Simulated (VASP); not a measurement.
# TaN in VASP: a series of runs

Runs on TaN. Level: PBE. Tasks: single point.

Program: VASP 6.6.1. These are calculated values, not measurements. Logs are shortened: lines on timing, memory, paths and dates and some standing lists are left out, and cuts for length are marked.

## (1) The cell of the first run

The typed cell holds 8 atoms: a = 6.243 Å, b = 6.243 Å, c = 3.119 Å, α = 60.06°, β = 119.94°, γ = 120.00°.

## (2) Single point, PBE

The input, INCAR:

```
ALGO     = Normal         # electronic algorithm
EDIFF    = 1E-6           # SCF threshold, eV
ENCUT    = 520            # plane-wave cutoff, eV
GGA      = PE             # functional
ISIF     = 2              # what is computed and relaxed
ISMEAR   = 0              # smearing method
LASPH    = T              # aspherical terms in the spheres
LCHARG   = T              # write CHGCAR
LELF     = T              # ELF
LREAL    = F              # projectors in reciprocal space
LVHAR    = T            
LWAVE    = F              # write WAVECAR
NBANDS   = 42             # bands
NELM     = 80             # most SCF steps
PREC     = Accurate       # precision mode
SIGMA    = 0.1            # smearing width, eV
```

The input, KPOINTS:

```
k-points
0
Gamma
  6 6 13
```

The input, POSCAR:

```
TaN
1.0
    6.2432718349      0.0000010006      0.0046520162
   -3.1216350508      5.4068325121     -0.0046520163
   -1.5589161670      0.9000406687      2.5475600458
Ta N
4 4
Direct
    0.2500000000      0.2500000000      0.5000000000
    0.7500000000      0.2500000000      0.5000000000
    0.2500000000      0.7500000000      0.5000000000
    0.7500000000      0.7500000000      0.5000000000
    0.0000000000      0.5000000000      0.0000000000
    0.5000000000      0.5000000000      0.0000000000
    0.0000000000      0.0000000000      0.0000000000
    0.5000000000      0.0000000000      0.0000000000
```

Potentials or basis: VASP PAW PBE potentials, release 64 (Ta_pv, N).

Run with:

```sh
cat potpaw_PBE.64/Ta_pv/POTCAR potpaw_PBE.64/N/POTCAR > POTCAR
mpirun -np 1 vasp_std > vasp.out
```

OUTCAR:

```text
EDIFF = 1E-6
   ENCUT = 520
   GGA = PE
   ISIF = 2
   ISMEAR = 0
   LASPH = T
   LREAL = F
   NELM = 80
   PREC = Accurate

 ion  position               nearest neighbor table
   1  0.250  0.250  0.500-   6 2.21   7 2.21   6 2.21   7 2.21   8 2.21   5 2.21   3 3.12   3 3.12
                             2 3.12   2 3.12   4 3.12   4 3.12   2 3.12   2 3.12   3 3.12   3 3.12
   2  0.750  0.250  0.500-   5 2.21   8 2.21   5 2.21   8 2.21   6 2.21   7 2.21   4 3.12   4 3.12
                             1 3.12   1 3.12   3 3.12   3 3.12   1 3.12   1 3.12   4 3.12   4 3.12
   3  0.250  0.750  0.500-   8 2.21   5 2.21   5 2.21   8 2.21   7 2.21   6 2.21   1 3.12   1 3.12
                             4 3.12   4 3.12   2 3.12   2 3.12   4 3.12   4 3.12   1 3.12   1 3.12
   4  0.750  0.750  0.500-   7 2.21   6 2.21   6 2.21   7 2.21   5 2.21   8 2.21   2 3.12   2 3.12
                             3 3.12   3 3.12   1 3.12   1 3.12   3 3.12   3 3.12   2 3.12   2 3.12
   5  0.000  0.500  0.000-   3 2.21   2 2.21   2 2.21   3 2.21   1 2.21   4 2.21
   6  0.500  0.500  0.000-   4 2.21   1 2.21   1 2.21   4 2.21   3 2.21   2 2.21
   7  0.000  0.000  0.000-   1 2.21   4 2.21   1 2.21   4 2.21   2 2.21   3 2.21
   8  0.500  0.000  0.000-   2 2.21   3 2.21   2 2.21   3 2.21   4 2.21   1 2.21

  LATTYP: Found a base centered monoclinic cell.
 ALAT       =     8.8368395318
 B/A-ratio  =     0.7065052551
 C/A-ratio  =     0.3529940411
 COS(beta)  =    -0.0006870835

  Lattice vectors:

 A1 = (  -1.5627188838,   4.5067918434,  -2.5522120621)
 A2 = (  -4.6843556679,  -0.9000416693,  -2.5522120620)
 A3 = (  -1.5589161670,   0.9000406687,   2.5475600458)

Analysis of symmetry for initial positions (statically):
=====================================================================
 Subroutine PRICEL returns following result:

  LATTYP: Found a base centered monoclinic cell.
 ALAT       =     5.4068335127
 B/A-ratio  =     0.5773502692
 C/A-ratio  =     0.5769276397
 COS(beta)  =    -0.5763661607

  Lattice vectors:

 A1 = (   1.5608175254,  -2.7034162561,   0.0023260081)
 A2 = (   3.1216359175,   0.0000005003,   0.0023260081)
 A3 = (  -1.5589161670,   0.9000406687,   2.5475600458)

   4 primitive cells build up your supercell.

 Routine SETGRP: Setting up the symmetry group for a
 base centered monoclinic supercell.

 Subroutine GETGRP returns: Found  4 space group operations
 (whereof  4 operations were pure point group operations)
 out of a pool of  4 trial point group operations.

The static configuration has the point symmetry C_2h.

Analysis of symmetry for dynamics (positions and initial velocities):
=====================================================================
 Subroutine PRICEL returns following result:

  LATTYP: Found a base centered monoclinic cell.
 ALAT       =     5.4068335127
 B/A-ratio  =     0.5773502692
 C/A-ratio  =     0.5769276397
 COS(beta)  =    -0.5763661607

  Lattice vectors:

 A1 = (   1.5608175254,  -2.7034162561,   0.0023260081)
 A2 = (   3.1216359175,   0.0000005003,   0.0023260081)
 A3 = (  -1.5589161670,   0.9000406687,   2.5475600458)

   4 primitive cells build up your supercell.

 Routine SETGRP: Setting up the symmetry group for a
 base centered monoclinic supercell.

 Subroutine GETGRP returns: Found  4 space group operations
 (whereof  4 operations were pure point group operations)
 out of a pool of  4 trial point group operations.

The dynamic configuration has the point symmetry C_2h.

 Subroutine INISYM returns: Found  4 space group operations
 (whereof  4 operations are pure point group operations),
 and found     4 'primitive' translations

----------------------------------------------------------------------------------------

                                     Primitive cell

  volume of cell :      21.5121

  direct lattice vectors                    reciprocal lattice vectors
     1.560817525 -2.703416256  0.002326008    -0.000097258 -0.369846120  0.130605335
     3.121635917  0.000000500  0.002326008     0.320247506  0.185007288  0.130605335
    -1.558916167  0.900040669  2.547560046    -0.000292308  0.000168764  0.392293961

  length of vectors
     3.121636784  3.121636784  3.119351697     0.392229417  0.392229417  0.392294106

  position of ions in fractional coordinates (direct lattice)
     0.500000000  0.500000000  0.500000000
     0.000000000  0.000000000  1.000000000

  ion indices of the primitive-cell ions
   primitive index   ion index
                 1           1
                 2           5

----------------------------------------------------------------------------------------

 KPOINTS: k-points

Automatic generation of k-mesh.
 Grid dimensions read from file:
 generate k-points for:    6    6   13

 Generating k-lattice:

  Cartesian coordinates                     Fractional coordinates (reciprocal lattice)
     0.026687292  0.015417274  0.010883778     0.166666667  0.000000000  0.000000000
     0.000008105  0.030820510 -0.010883778    -0.000000000  0.166666667  0.000000000
    -0.000022485  0.000012982  0.030176459     0.000000000  0.000000000  0.076923077

  Length of vectors
     0.032685785  0.032685785  0.030176470

  Shift w.r.t. Gamma in fractional coordinates (k-lattice)
     0.000000000  0.000000000  0.000000000

 Subroutine IBZKPT returns following result:
 ===========================================

 Found    139 irreducible k-points:

 Following reciprocal coordinates:
            Coordinates               Weight
  0.000000  0.000000  0.000000      1.000000
  0.166667  0.000000 -0.000000      4.000000
  0.333333  0.000000  0.000000      4.000000
  0.500000  0.000000 -0.000000      2.000000
  0.166667  0.166667 -0.000000      2.000000
  0.333333  0.166667  0.000000      4.000000
[... 16 lines left out ...]
 -0.333333  0.166667  0.076923      4.000000
 -0.166667  0.166667  0.076923      2.000000
 [... further k-points ...]
   k-points           NKPTS =    139   k-points in BZ     NKDIM =    139   number of bands    NBANDS=     42
   number of dos      NEDOS =    301   number of ions     NIONS =      8
   total plane-waves  NPLWV =  55296
   dimension x,y,z NGX =    48 NGY =   48 NGZ =   24
   dimension x,y,z NGXF=    96 NGYF=   96 NGZF=   48
   ions per type =               4   4
   NGX,Y,Z   is equivalent  to a cutoff of  12.78, 12.78, 12.79 a.u.
   NGXF,Y,Z  is equivalent  to a cutoff of  25.56, 25.56, 25.58 a.u.
 SYSTEM =  unknown system
   PREC   = accura    normal or accurate (medium, high low for compatibility)
   ISTART =      0    job   : 0-new  1-cont  2-samecut
   ICHARG =      2    charge: 1-file 2-atom 10-const
   ISPIN  =      1    spin polarized calculation?
   LNONCOLLINEAR =      F non collinear calculations
   LSORBIT =      F    spin-orbit coupling
   LASPH  =      T    aspherical Exc in radial PAW
   ENCUT  =  520.0 eV  38.22 Ry    6.18 a.u.  11.61 11.61  5.80*2*pi/ulx,y,z
   NELM   =     80;   NELMIN=  2; NELMDL= -5     # of ELM steps
   EDIFF  = 0.1E-05   stopping-criterion for ELM
   LREAL  =      F    real-space projection
   EDIFFG = 0.1E-04   stopping-criterion for IOM
   NSW    =      0    number of steps for IOM
   IBRION =     -1    ionic relax: 0-MD 1-quasi-New 2-CG
   NFREE  =      0    steps in history (QN), initial steepest desc. (CG)
   ISIF   =      2    stress and relaxation
   ISYM   =      2    0-nonsym 1-usesym 2-fastsym
   POTIM  = 0.5000    time-step for ionic-motion
   TEBEG  =    0.0;   TEEND  =   0.0 temperature during run
   PSTRESS=    0.0 pullay stress
   NELECT =      64.0000    total number of electrons
   NUPDOWN=      -1.0000    fix difference up-down
   EMIN   =  10.00;   EMAX   =-10.00  energy-range for DOS
   EFERMI =   0.00;   METHOD = LEGACY
   ISMEAR =     0;   SIGMA  =   0.10  broadening in eV -4-tet -1-fermi 0-gaus
   EFERMI_NEDOS =   21; number of points for ismear=-14 and -15
   IALGO  =     38    algorithm
   IMIX   =      4    mixing-type and parameters
     AMIX     =   0.40;   BMIX     =  1.00
     AMIX_MAG =   1.60;   BMIX_MAG =  1.00
  volume/ion in A,a.u.               =      10.76        72.59
  Fermi-wavevector in a.u.,A,eV,Ry     =   1.483270  2.802974 29.934052  2.200091
  Thomas-Fermi vector in A             =   2.596953
   LORBIT       =      0    0 simple, 1 ext, 2 COOP (PROOUT), +10 PAW based schemes
   GGA     = PE    functional components
   LHFCALC =     F    Hartree Fock is set to
   AEXX    =    0.0000 exact exchange contribution
   IVDW    =     0    specifies the selected vdW correction
   LEPSILON=     F    determine dielectric tensor
   LRPA    =     F    only Hartree local field effects (RPA)
 non-spin polarized calculation
 Gauss-broadening in eV      SIGMA  =   0.10
  energy-cutoff  :      520.00
  volume of cell :       86.05
 maximum number of plane-waves:      2340
 NGX is ok and might be reduce to    48

 number of electron      64.0000013 magnetization

 Free energy of the ion-electron system (eV)
  ---------------------------------------------------
  ext. energy  EPLUGINS =         0.00000000
  ---------------------------------------------------
  free energy    TOTEN  =       -87.31631269 eV

  energy without entropy =      -87.29964440  energy(sigma->0) =      -87.30797854

 E-fermi :   9.3745     XC(G=0): -13.3736

 val. band max:        9.3726910010   @ k =  -0.3333   0.1667   0.4615
 cond. band min:       9.3789339923   @ k =   0.3333   0.1667   0.0769
 fundamental gap:      0.0062429912
 Fermi energy:         9.3744944940

 k-point     1 :       0.0000    0.0000    0.0000
  band No.  band energies     occupation
      1     -27.2006      2.00000
      2     -27.2006      2.00000
      3     -27.0805      2.00000
      4     -26.6570      2.00000
      5     -26.6544      2.00000
      6     -26.4678      2.00000
[... 34 lines left out ...]
     41      11.3691      0.00000
     42      11.4942      0.00000

 k-point     2 :       0.1667    0.0000   -0.0000
  band No.  band energies     occupation
      1     -27.1751      2.00000
      2     -27.1498      2.00000
      3     -27.0586      2.00000
      4     -26.6769      2.00000
      5     -26.6418      2.00000
      6     -26.5006      2.00000
[... 34 lines left out ...]
     41      11.4068      0.00000
     42      11.8726      0.00000

 k-point     3 :       0.3333    0.0000    0.0000
  band No.  band energies     occupation
      1     -27.1085      2.00000
      2     -27.0189      2.00000
      3     -27.0086      2.00000
      4     -26.7093      2.00000
      5     -26.6073      2.00000
      6     -26.6026      2.00000
[... 34 lines left out ...]
     41      12.3310      0.00000
     42      12.4918      0.00000

 k-point     4 :       0.5000    0.0000   -0.0000
  band No.  band energies     occupation
      1     -27.0351      2.00000
      2     -27.0351      2.00000
      3     -26.8095      2.00000
      4     -26.8095      2.00000
      5     -26.6786      2.00000
      6     -26.6786      2.00000
[... 844 lines left out ...]
     41      12.3250      0.00000
     42      12.6226      0.00000

 k-point    23 :      -0.3333    0.1667    0.0769
  band No.  band energies     occupation
      1     -27.1412      2.00000
      2     -27.0945      2.00000
      3     -27.0256      2.00000
      4     -26.6629      2.00000
      5     -26.6350      2.00000
      6     -26.5715      2.00000
[... 34 lines left out ...]
     41      11.8993      0.00000
     42      12.2263      0.00000

 k-point    24 :      -0.1667    0.1667    0.0769
  band No.  band energies     occupation
      1     -27.1755      2.00000
      2     -27.1755      2.00000
      3     -27.0589      2.00000
      4     -26.6702      2.00000
      5     -26.6448      2.00000
      6     -26.4957      2.00000
[... 34 lines left out ...]
     41      11.4022      0.00000
     42      11.8063      0.00000

 [... further k-points ...]

------------------------ aborting loop because EDIFF is reached ----------------------------------------

  FORCE on cell =-STRESS in cart. coord.  units (eV):
  Direction    XX          YY          ZZ          XY          YZ          ZX
  --------------------------------------------------------------------------------------
  -------------------------------------------------------------------------------------
  Total        0.7232620      0.9102606      0.4149608      0.1619456     -0.0047015      0.0081432
  in kB       13.4667450     16.9485579      7.7263440      3.0153384     -0.0875394      0.1516224
  external PRESSURE =      12.7138823 kB  Pullay stress =       0.0000000 kB

 VOLUME and BASIS-vectors are now :
 -----------------------------------------------------------------------------
  energy-cutoff  :      520.00
  volume of cell :       86.05
      direct lattice vectors                 reciprocal lattice vectors
     6.243271835  0.000001001  0.004652016     0.160123753  0.092503644  0.065302667
    -3.121635051  5.406832512 -0.004652016     0.000048629  0.184923060 -0.065302667
    -1.558916167  0.900040669  2.547560046    -0.000292308  0.000168764  0.392293961

 POSITION                                       TOTAL-FORCE (eV/Angst)
 -----------------------------------------------------------------------------------
      0.00095      1.80173      1.27378        -0.000000     -0.000000      0.000000
      3.12259      1.80173      1.27611         0.000000      0.000000      0.000000
     -1.55987      4.50514      1.27145        -0.000000     -0.000000     -0.000000
      1.56177      4.50515      1.27378         0.000000      0.000000     -0.000000
     -1.56082      2.70342     -0.00233         0.000000     -0.000000     -0.000000
      1.56082      2.70342     -0.00000        -0.000000      0.000000     -0.000000
      0.00000      0.00000      0.00000         0.000000      0.000000      0.000000
      3.12164      0.00000      0.00233        -0.000000      0.000000      0.000000
 -----------------------------------------------------------------------------------
    total drift:                               -0.000000      0.000000      0.000000

  FREE ENERGIE OF THE ION-ELECTRON SYSTEM (eV)
  ---------------------------------------------------
  free  energy   TOTEN  =       -87.3163126858 eV

  energy  without entropy=      -87.2996443952  energy(sigma->0) =      -87.30797854
```

Wall time 4.3 min (1 thread of Intel Xeon 6975P-C (Granite Rapids), shared host); peak memory 0.49 GiB.

Results:

```yaml
Free_energy: -87.3163 eV
Pressure: 1.3 GPa
Band_gap_on_the_k_mesh: zero (bands 32 and 33 overlap by 2.82 eV)
```

Stress tensor (GPa, compression positive):
```
 1.35  0.30  0.02
 0.30  1.69 -0.01
 0.02 -0.01  0.77
```

Caveat: spin-orbit coupling is left out, which moves the levels of the heavy elements.

## (3) Single point, PBE

The input, INCAR:

```
PREC = Accurate
ENCUT = 520
EDIFF = 1E-6
ISMEAR = 0
SIGMA = 0.1
LREAL = False
LASPH = True
NELM = 100
ALGO = Normal
ISIF = 2
LWAVE = False
LCHARG = True
GGA = PE
LELF = True
LVHAR = True
NBANDS = 42
```

The input, KPOINTS:

```
regular mesh
0
Gamma
  6 6 13
```

Changes to POSCAR since step 2:

```diff
@@ -2,5 +2,5 @@
 1.0
-    6.2432718349      0.0000010006      0.0046520162
-   -3.1216350508      5.4068325121     -0.0046520163
-   -1.5589161670      0.9000406687      2.5475600458
+    6.2432735681      0.0000000000      0.0000000000
+   -3.1216367840      5.4068335127      0.0000000000
+   -1.5608183920      0.9011389188      2.5521201403
 Ta N
```

Potentials or basis: VASP PAW PBE potentials, release 64 (Ta_pv, N).

Run with:

```sh
cat potpaw_PBE.64/Ta_pv/POTCAR potpaw_PBE.64/N/POTCAR > POTCAR
mpirun -np 1 vasp_std > vasp.out
```

It took 5.4 min on 1 thread of Intel Xeon 6975P-C (Granite Rapids), shared host; peak memory 0.49 GiB.

Results (log left out):

- Free energy: -87.3165 eV
- Pressure: 0.9 GPa
- Band gap on the k mesh: zero (bands 32 and 33 overlap by 2.82 eV)

Stress tensor (GPa, compression positive):
```
 1.11  0.12  0.36
 0.12  1.24 -0.21
 0.36 -0.21  0.27
```

Levels at points of the mesh, in eV from the Fermi level:
```
           k point  band 29  band 30  band 31  band 32  band 33  band 34  band 35  band 36
(0.00, 0.00, 0.00)    -3.75    -2.04    -2.02    -2.02     0.10     0.10     1.45     1.89
(0.50, 0.00, 0.00)    -1.97    -1.97    -0.73    -0.73    -0.35    -0.35    -0.34    -0.34
(0.50, 0.50, 0.00)    -3.99    -3.99     0.44     0.44     0.66     0.66     1.01     1.01
```

Caveat: spin-orbit coupling is left out, which moves the levels of the heavy elements.
